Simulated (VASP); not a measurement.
Set up this calculation in VASP 6.6.1, as the native input.

```yaml
Task: single point
Functional: PBEsol
Potentials_or_basis: VASP PAW PBE potentials, release 64 (Sn_d)
Cutoff: 500 eV
k_mesh: 16 × 16 × 16
Occupations: gaussian, width 0.1 eV
Spin: no spin polarisation
Dipole_correction: no
Further_INCAR_settings: ALGO = Normal; EDIFF = 1e-06; NBANDS = 21
```

The structure of Sn lies in POSCAR:

```
Sn
1.0
    0.0000000000      3.2703519196      3.2703519196
    3.2703519196      0.0000000000      3.2703519196
    3.2703519196      3.2703519196      0.0000000000
Sn
2
Direct
    0.5000000000      0.5000000000      0.5000000000
    0.7500000000      0.7500000000      0.7500000000
```

This isn't the form of Sn at room conditions, which is tetragonal (white tin).

The input as run:

INCAR

```
  PREC = Accurate
  ENCUT = 500
  EDIFF = 1E-6
  ISMEAR = 0
  SIGMA = 0.1
  LREAL = False
  LASPH = True
  NELM = 120
  ALGO = Normal
  ISIF = 2
  LWAVE = False
  LCHARG = False
  GGA = PS
  NBANDS = 21
  GGA_COMPAT = False
```

KPOINTS

```
Automatic mesh
0
Gamma
  16 16 16
```

Potentials or basis: VASP PAW PBE potentials, release 64 (Sn_d).

Run with:

```console
$ cat potpaw_PBE.64/Sn_d/POTCAR > POTCAR
$ mpirun -np 1 vasp_std > vasp.out
```

It gave:

```
Pressure               : -0.1 GPa
Band gap on the k mesh : zero (bands 14 and 15 overlap by 0.19 eV)
```

Caveat: the PAW data sets were made with another functional, which shifts forces and pressure a little; spin-orbit coupling is left out, which moves the levels of the heavy elements.

Run time: 3.8 min on 1 thread of Intel(R) Xeon(R) Processor (Emerald Rapids), with other jobs on the host, peak memory 0.3 GiB.
